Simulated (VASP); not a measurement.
# ZnAg2GeSe4 (I-42m) in VASP: single point with PBE

Aim: the single point of ZnAg2GeSe4 with PBE.

Program: VASP 6.6.1. These are calculated values, not measurements. Logs are shortened: lines on timing, memory, paths and dates and some standing lists are left out, and cuts for length are marked.

### Step 1. The cell of the first run

The structure is tetragonal, space group I-42m (No. 121). The conventional cell has a = 5.701 Å, b = 5.701 Å, c = 11.223 Å, α = 90.00°, β = 90.00°, γ = 90.00°. Ag (site symmetry -4) has 4 Se at 2.46 Å within 3.3 Å. Within 3.2 Å of Ge (site symmetry -42m) lie 4 Se at 2.41 Å. Zn (site symmetry -42m) has 4 Se at 2.49 Å within 3.3 Å. Se (site symmetry m) has 1 Ge at 2.41 Å and 2 Ag at 2.46 Å and 1 Zn at 2.49 Å within 3.2 Å.

### Step 2. Single point, PBE

Input file INCAR:

```
ALGO = Normal
EDIFF = 1E-6
ENCUT = 500
GGA = PE
GGA_COMPAT = False
ISIF = 2
ISMEAR = 1
LASPH = True
LCHARG = True
LELF = True
LREAL = False
LVHAR = True
LWAVE = False
NBANDS = 46
NELM = 120
PREC = Accurate
SIGMA = 0.062
```

Input file KPOINTS:

```
k-points
0
Gamma
  5 5 5
```

Input file POSCAR:

```
ZnAg2GeSe4
1.0
    0.0000000000      5.7006040000      0.0000000000
    5.7006040000      0.0000000000      0.0000000000
    2.8503020000      2.8503020000     -5.6116060000
Ag Ge Zn Se
2 1 1 4
Direct
    0.2500000000      0.7500000000      0.5000000000
    0.7500000000      0.2500000000      0.5000000000
    0.5000000000      0.5000000000      0.0000000000
    0.0000000000      0.0000000000      0.0000000000
    0.3794000000      0.3794000000      0.7526000000
    0.6206000000      0.1320000000      0.2474000000
    0.8680000000      0.8680000000      0.7526000000
    0.1320000000      0.6206000000      0.2474000000
```

Potentials or basis: VASP PAW PBE potentials, release 64 (Ag, Ge_d, Zn, Se).

The run is started by

```console
$ cat potpaw_PBE.64/Ag/POTCAR potpaw_PBE.64/Ge_d/POTCAR potpaw_PBE.64/Zn/POTCAR potpaw_PBE.64/Se/POTCAR > POTCAR
$ mpirun -np 1 vasp_std > vasp.out
```

OUTCAR:

```text
EDIFF = 1E-6
   ENCUT = 500
   GGA = PE
   ISIF = 2
   ISMEAR = 1
   LASPH = True
   LREAL = False
   NELM = 120
   PREC = Accurate

 ion  position               nearest neighbor table
   1  0.250  0.750  0.500-   5 2.46   6 2.46   7 2.46   8 2.46
   2  0.750  0.250  0.500-   5 2.46   6 2.46   7 2.46   8 2.46
   3  0.500  0.500  0.000-   5 2.41   6 2.41   7 2.41   8 2.41
   4  0.000  0.000  0.000-   5 2.49   6 2.49   8 2.49   7 2.49
   5  0.379  0.379  0.753-   3 2.41   2 2.46   1 2.46   4 2.49
   6  0.621  0.132  0.247-   3 2.41   2 2.46   1 2.46   4 2.49
   7  0.868  0.868  0.753-   3 2.41   2 2.46   1 2.46   4 2.49
   8  0.132  0.621  0.247-   3 2.41   2 2.46   1 2.46   4 2.49

  LATTYP: Found a body centered tetragonal cell.
 ALAT       =     5.7006040000
 C/A-ratio  =     1.9687759402

  Lattice vectors:

 A1 = (  -2.8503020000,   2.8503020000,   5.6116060000)
 A2 = (   2.8503020000,  -2.8503020000,   5.6116060000)
 A3 = (   2.8503020000,   2.8503020000,  -5.6116060000)

Analysis of symmetry for initial positions (statically):
=====================================================================
 Subroutine PRICEL returns:
 Original cell was already a primitive cell.

 Routine SETGRP: Setting up the symmetry group for a
 body centered tetragonal supercell.

 Subroutine GETGRP returns: Found  8 space group operations
 (whereof  8 operations were pure point group operations)
 out of a pool of 16 trial point group operations.

The static configuration has the point symmetry D_2d.

Analysis of symmetry for dynamics (positions and initial velocities):
=====================================================================
 Subroutine PRICEL returns:
 Original cell was already a primitive cell.

 Routine SETGRP: Setting up the symmetry group for a
 body centered tetragonal supercell.

 Subroutine GETGRP returns: Found  8 space group operations
 (whereof  8 operations were pure point group operations)
 out of a pool of 16 trial point group operations.

The dynamic configuration has the point symmetry D_2d.

 Subroutine INISYM returns: Found  8 space group operations
 (whereof  8 operations are pure point group operations),
 and found     1 'primitive' translations

----------------------------------------------------------------------------------------

                                     Primitive cell

  volume of cell :     182.3597

  direct lattice vectors                    reciprocal lattice vectors
     0.000000000  5.700604000  0.000000000     0.000000000  0.175420008  0.089101052
     5.700604000  0.000000000  0.000000000     0.175420008  0.000000000  0.089101052
     2.850302000  2.850302000 -5.611606000     0.000000000  0.000000000 -0.178202105

  length of vectors
     5.700604000  5.700604000  6.909310015     0.196751561  0.196751561  0.178202105

  position of ions in fractional coordinates (direct lattice)
     0.250000000  0.750000000  0.500000000
     0.750000000  0.250000000  0.500000000
     0.500000000  0.500000000  0.000000000
     0.000000000  0.000000000  0.000000000
     0.379400000  0.379400000  0.752600000
     0.620600000  0.132000000  0.247400000
     0.868000000  0.868000000  0.752600000
     0.132000000  0.620600000  0.247400000

  ion indices of the primitive-cell ions
   primitive index   ion index
                 1           1
                 2           2
                 3           3
                 4           4
                 5           5
                 6           6
                 7           7
                 8           8

----------------------------------------------------------------------------------------

 KPOINTS: k-points

Automatic generation of k-mesh.
 Grid dimensions read from file:
 generate k-points for:    5    5    5

 Generating k-lattice:

  Cartesian coordinates                     Fractional coordinates (reciprocal lattice)
     0.000000000  0.035084002  0.017820210     0.200000000  0.000000000 -0.000000000
     0.035084002  0.000000000  0.017820210     0.000000000  0.200000000 -0.000000000
     0.000000000  0.000000000 -0.035640421     0.000000000  0.000000000  0.200000000

  Length of vectors
     0.039350312  0.039350312  0.035640421

  Shift w.r.t. Gamma in fractional coordinates (k-lattice)
     0.000000000  0.000000000  0.000000000

 Subroutine IBZKPT returns following result:
 ===========================================

 Found     18 irreducible k-points:

 Following reciprocal coordinates:
            Coordinates               Weight
  0.000000  0.000000  0.000000      1.000000
  0.200000  0.000000  0.000000      8.000000
  0.400000  0.000000  0.000000      8.000000
  0.200000  0.200000  0.000000      8.000000
  0.400000  0.200000  0.000000     16.000000
 -0.400000  0.200000  0.000000     16.000000
[... 10 lines left out ...]
  0.000000  0.000000  0.400000      2.000000
 -0.200000  0.000000  0.400000      4.000000
   k-points           NKPTS =     18   k-points in BZ     NKDIM =     18   number of bands    NBANDS=     46
   number of dos      NEDOS =    301   number of ions     NIONS =      8
   total plane-waves  NPLWV =  88200
   dimension x,y,z NGX =    42 NGY =   42 NGZ =   50
   dimension x,y,z NGXF=    84 NGYF=   84 NGZF=  100
   ions per type =               2   1   1   4
   NGX,Y,Z   is equivalent  to a cutoff of  12.25, 12.25, 12.03 a.u.
   NGXF,Y,Z  is equivalent  to a cutoff of  24.50, 24.50, 24.06 a.u.
 SYSTEM =  unknown system
   PREC   = accura    normal or accurate (medium, high low for compatibility)
   ISTART =      0    job   : 0-new  1-cont  2-samecut
   ICHARG =      2    charge: 1-file 2-atom 10-const
   ISPIN  =      1    spin polarized calculation?
   LNONCOLLINEAR =      F non collinear calculations
   LSORBIT =      F    spin-orbit coupling
   LASPH  =      T    aspherical Exc in radial PAW
   ENCUT  =  500.0 eV  36.75 Ry    6.06 a.u.  10.39 10.39 12.60*2*pi/ulx,y,z
   NELM   =    120;   NELMIN=  2; NELMDL= -5     # of ELM steps
   EDIFF  = 0.1E-05   stopping-criterion for ELM
   LREAL  =      F    real-space projection
   EDIFFG = 0.1E-04   stopping-criterion for IOM
   NSW    =      0    number of steps for IOM
   IBRION =     -1    ionic relax: 0-MD 1-quasi-New 2-CG
   NFREE  =      0    steps in history (QN), initial steepest desc. (CG)
   ISIF   =      2    stress and relaxation
   ISYM   =      2    0-nonsym 1-usesym 2-fastsym
   POTIM  = 0.5000    time-step for ionic-motion
   TEBEG  =    0.0;   TEEND  =   0.0 temperature during run
   PSTRESS=    0.0 pullay stress
   NELECT =      72.0000    total number of electrons
   NUPDOWN=      -1.0000    fix difference up-down
   EMIN   =  10.00;   EMAX   =-10.00  energy-range for DOS
   EFERMI =   0.00;   METHOD = LEGACY
   ISMEAR =     1;   SIGMA  =   0.06  broadening in eV -4-tet -1-fermi 0-gaus
   EFERMI_NEDOS =   21; number of points for ismear=-14 and -15
   IALGO  =     38    algorithm
   IMIX   =      4    mixing-type and parameters
     AMIX     =   0.40;   BMIX     =  1.00
     AMIX_MAG =   1.60;   BMIX_MAG =  1.00
  volume/ion in A,a.u.               =      22.79       153.83
  Fermi-wavevector in a.u.,A,eV,Ry     =   1.200999  2.269559 19.625028  1.442399
  Thomas-Fermi vector in A             =   2.336820
   LORBIT       =      0    0 simple, 1 ext, 2 COOP (PROOUT), +10 PAW based schemes
   GGA     = PE    functional components
   LHFCALC =     F    Hartree Fock is set to
   AEXX    =    0.0000 exact exchange contribution
   IVDW    =     0    specifies the selected vdW correction
   LEPSILON=     F    determine dielectric tensor
   LRPA    =     F    only Hartree local field effects (RPA)
 non-spin polarized calculation
 Methfessel and Paxton  Order N= 1 SIGMA  =   0.06
  energy-cutoff  :      500.00
  volume of cell :      182.36
 maximum number of plane-waves:      4653
 NGX is ok and might be reduce to    42

 number of electron      71.9999993 magnetization

 Free energy of the ion-electron system (eV)
  ---------------------------------------------------
  ext. energy  EPLUGINS =         0.00000000
  ---------------------------------------------------
  free energy    TOTEN  =       -26.70698537 eV

  energy without entropy =      -26.70673446  energy(sigma->0) =      -26.70690173

 E-fermi :   4.1907     XC(G=0):  -9.6818

 val. band max:        4.0492225873   @ k =  -0.2000   0.2000   0.0000
 cond. band min:       4.1911061722   @ k =   0.0000   0.0000   0.0000
 fundamental gap:      0.1418835849
 Fermi energy:         4.1906806948

 k-point     1 :       0.0000    0.0000    0.0000
  band No.  band energies     occupation
      1     -21.4093      2.00000
      2     -21.4093      2.00000
      3     -21.3907      2.00000
      4     -21.3868      2.00000
      5     -21.3604      2.00000
      6     -10.4899      2.00000
[... 38 lines left out ...]
     45       9.2149      0.00000
     46      11.0652      0.00000

 k-point     2 :       0.2000    0.0000    0.0000
  band No.  band energies     occupation
      1     -21.4094      2.00000
      2     -21.4093      2.00000
      3     -21.3907      2.00000
      4     -21.3868      2.00000
      5     -21.3604      2.00000
      6     -10.3888      2.00000
[... 38 lines left out ...]
     45       9.5727      0.00000
     46      10.3754      0.00000

 k-point     3 :       0.4000    0.0000    0.0000
  band No.  band energies     occupation
      1     -21.4094      2.00000
      2     -21.4093      2.00000
      3     -21.3907      2.00000
      4     -21.3868      2.00000
      5     -21.3604      2.00000
      6     -10.1593      2.00000
[... 38 lines left out ...]
     45       9.7493      0.00000
     46      10.1042      0.00000

 k-point     4 :       0.2000    0.2000    0.0000
  band No.  band energies     occupation
      1     -21.4094      2.00000
      2     -21.4093      2.00000
      3     -21.3907      2.00000
      4     -21.3868      2.00000
      5     -21.3604      2.00000
      6     -10.2670      2.00000
[... 626 lines left out ...]
     45       9.6133      0.00000
     46      10.1925      0.00000

 k-point    17 :       0.0000    0.0000    0.4000
  band No.  band energies     occupation
      1     -21.4093      2.00000
      2     -21.4093      2.00000
      3     -21.3907      2.00000
      4     -21.3868      2.00000
      5     -21.3605      2.00000
      6     -10.2362      2.00000
[... 38 lines left out ...]
     45       9.9116      0.00000
     46       9.9116      0.00000

 k-point    18 :      -0.2000    0.0000    0.4000
  band No.  band energies     occupation
      1     -21.4093      2.00000
      2     -21.4093      2.00000
      3     -21.3907      2.00000
      4     -21.3868      2.00000
      5     -21.3604      2.00000
      6     -10.1428      2.00000
[... 38 lines left out ...]
     45       9.8490      0.00000
     46       9.8968      0.00000

------------------------ aborting loop because EDIFF is reached ----------------------------------------

  FORCE on cell =-STRESS in cart. coord.  units (eV):
  Direction    XX          YY          ZZ          XY          YZ          ZX
  --------------------------------------------------------------------------------------
  -------------------------------------------------------------------------------------
  Total        9.3880121      9.3880121     10.6762201      0.0000000     -0.0000000      0.0000000
  in kB       82.4812636     82.4812636     93.7992105      0.0000000     -0.0000000      0.0000000
  external PRESSURE =      86.2539125 kB  Pullay stress =       0.0000000 kB

 VOLUME and BASIS-vectors are now :
 -----------------------------------------------------------------------------
  energy-cutoff  :      500.00
  volume of cell :      182.36
      direct lattice vectors                 reciprocal lattice vectors
     0.000000000  5.700604000  0.000000000     0.000000000  0.175420008  0.089101052
     5.700604000  0.000000000  0.000000000     0.175420008  0.000000000  0.089101052
     2.850302000  2.850302000 -5.611606000     0.000000000  0.000000000 -0.178202105

 POSITION                                       TOTAL-FORCE (eV/Angst)
 -----------------------------------------------------------------------------------
      5.70060      2.85030     -2.80580         0.000000     -0.000000     -0.000000
      2.85030      5.70060     -2.80580        -0.000000      0.000000     -0.000000
      2.85030      2.85030      0.00000         0.000000     -0.000000     -0.000000
      0.00000      0.00000      0.00000        -0.000000     -0.000000     -0.000000
      4.30795      4.30795     -4.22329         0.021090      0.021090     -0.994314
      1.45764      4.24296     -1.38831         0.021090     -0.021090      0.994314
      7.09326      7.09326     -4.22329        -0.021090     -0.021090     -0.994314
      4.24296      1.45764     -1.38831        -0.021090      0.021090      0.994314
 -----------------------------------------------------------------------------------
    total drift:                                0.000007      0.000007      0.000008

  FREE ENERGIE OF THE ION-ELECTRON SYSTEM (eV)
  ---------------------------------------------------
  free  energy   TOTEN  =       -26.7069853685 eV

  energy  without entropy=      -26.7067344643  energy(sigma->0) =      -26.70690173
```

Run time: 3.3 min. Hardware: 1 thread of Intel Xeon 8481C, shared host; peak memory 0.37 GiB.

Results:

- Free energy: -26.7070 eV
- Pressure: 8.6 GPa
- Largest force: 0.995 eV/Å
- Band gap on the k mesh: zero (filled and empty bands touch)

Forces in eV/Å, atoms in the order of the input:
```
Ag   0.000  0.000  0.000
Ag   0.000  0.000  0.000
Ge   0.000  0.000  0.000
Zn   0.000  0.000  0.000
Se   0.021  0.021 -0.994
Se   0.021 -0.021  0.994
Se  -0.021 -0.021 -0.994
Se  -0.021  0.021  0.994
```

Stress tensor (GPa, compression positive):
```
8.25 0.00 0.00
0.00 8.25 0.00
0.00 0.00 9.38
```

Caveat: the cell stands under pressure; semilocal functionals underestimate gaps, and a narrow one can read as zero.

The gap in the log of VASP goes by the Fermi energy; the results here count the filled bands.